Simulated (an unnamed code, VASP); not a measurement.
**One calculation of LaAl2N3, two programs**

The input INCAR:

```
SYSTEM = LaAl2N3
PREC = Accurate
ENCUT = 520
EDIFF = 1E-7
ISMEAR = -1
SIGMA = 0.02
LREAL = .False.
LASPH = .True.
NELM = 80
ALGO = Normal
ISIF = 2
LWAVE = .False.
LCHARG = .False.
GGA = PE
NBANDS = 25
```

KPOINTS

```
regular mesh
0
Gamma
  8 8 8
  0 0 0
```

File POSCAR:

```
LaAl2N3
1.0
   -1.7719845468      1.7719845468      6.5632453196
    1.7719845468     -1.7719845468      6.5632453196
    1.7719845468      1.7719845468     -6.5632453196
La N Al
1 3 2
Direct
    0.0000000000      0.0000000000      0.0000000000
    0.8164603309      0.8164603309      0.0000000000
    0.1835396691      0.1835396691      0.0000000000
    0.5000000000      0.5000000000      0.0000000000
    0.3283974154      0.3283974154      0.0000000000
    0.6716025846      0.6716025846      0.0000000000
```

Input for the unnamed code:

```yaml
crystal:
  lattice:
    - [-1.7719845468, 1.7719845468, 6.5632453196]
    - [1.7719845468, -1.7719845468, 6.5632453196]
    - [1.7719845468, 1.7719845468, -6.5632453196]
  atoms:
    - { symbol: La, position: [0.0, 0.0, 0.0] }
    - { symbol: "N", position: [0.8164603309, 0.8164603309, 0.0] }
    - { symbol: Al, position: [0.3283974154, 0.3283974154, 0.0] }
    - { symbol: "N", position: [0.1835396691, 0.1835396691, 0.0] }
    - { symbol: Al, position: [0.6716025846, 0.6716025846, 0.0] }
    - { symbol: "N", position: [0.5, 0.5, 0.0] }
kpoints:
  mp_grid: { grid: [8, 8, 8] }
hamiltonian:
  xc: pbe
scf:
  occupations: { method: fermi_dirac, width: 0.02 }
  n_extra_bands: 5
output:
  forces: true
  stress: true
  eigenvalues: true
```

Alike in both runs: task single point; functional PBE; k mesh 8 × 8 × 8; occupations fermi-dirac, width 0.02 eV; no spin polarisation.

|  | VASP | unnamed code |
| --- | --- | --- |
| version | VASP 6.6.1 | unnamed code |
| potentials or method | VASP PAW PBE potentials, release 64 (La, N, Al) | plane waves, PAW |
| plane-wave cutoff (eV) | 520 | 420 |
| valence electrons in the cell | 32 | 32 |

|  | VASP | unnamed code | unnamed code less VASP |
| --- | --- | --- | --- |
| pressure (GPa) | -8.3 | -8.1 | +0.19 |
| rms of the force components (eV/Å) | 0.129 | 0.134 | +0.0051 |

The functional is the same, so the differences come from potentials, cutoffs and numerics.

Spin-orbit coupling is off throughout.

Time and hardware:

- unnamed code: 2.6 s of wall time on 2 threads of an Arm Neoverse V2, started by `dft run input.yaml --threads 2 --pin off --max-ram 3686MiB --backend cpu --events-out ev --progress --plain --runs-dir out`.

Each run was timed once on a shared host, so it is rough. A time includes anything else that the run computed. The unnamed code was a development build. These times show the scale of the cost.
